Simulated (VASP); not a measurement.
Wanted: the native input for a VASP 6.6.1 run.

```
Task                   : single point
Functional             : PBE
Potentials or basis    : VASP PAW PBE potentials, release 64 (Co, Os)
Cutoff                 : 520 eV
k mesh                 : 6 × 6 × 6
Occupations            : gaussian, width 0.1 eV
Spin                   : collinear spin, ferromagnetic start
Starting moments       : [0.72, 0.72, 0.41] μB
Dipole correction      : no
Further INCAR settings : ALGO = Fast; EDIFF = 1e-07; NBANDS = 24
```

The structure of Co2Os lies in POSCAR:

```
Co2Os
1.0
    3.9896810647      0.0000000000      0.0000000000
   -1.9948405323      3.4551651550      0.0000000000
    0.0000000000      0.0000000000      2.5466362076
Co Os
2 1
Direct
    0.3333333333      0.6666666667      0.5000000000
    0.6666666667      0.3333333333      0.5000000000
    0.0000000000      0.0000000000      0.0000000000
```

These files were run (other wordings do the same):

INCAR

```
SYSTEM = Co2Os
PREC = Accurate
ENCUT = 520
EDIFF = 1E-7
ISMEAR = 0
SIGMA = 0.1
LREAL = .FALSE.
LASPH = .TRUE.
NELM = 150
ALGO = Fast
ISIF = 2
LWAVE = .FALSE.
LCHARG = .FALSE.
ISPIN = 2
MAGMOM = 0.72 0.72 0.41
LORBIT = 11
LMAXMIX = 4
GGA = PE
NBANDS = 24
```

KPOINTS

```
Automatic mesh
0
G
  6 6 6
  0 0 0
```

Potentials or basis: VASP PAW PBE potentials, release 64 (Co, Os).

The run is started by

```console
$ cat potpaw_PBE.64/Co/POTCAR potpaw_PBE.64/Os/POTCAR > POTCAR
$ mpirun -np 1 vasp_std > vasp.out
```

Results of the run:

```yaml
Pressure: -0.7 GPa
Net_moment: 0.55 μB per cell
Site_moments: Co +0.34; Os -0.13 μB
Valence_electrons_inside_the_program's_atomic_spheres: Co 8.42; Os 7.35
```

Caveat: the k points lie up to 0.41 Å⁻¹ apart.

Run time: 37 s on 1 thread of Intel(R) Xeon(R) 6975P-C (Granite Rapids) (shared host), peak memory 0.18 GiB.
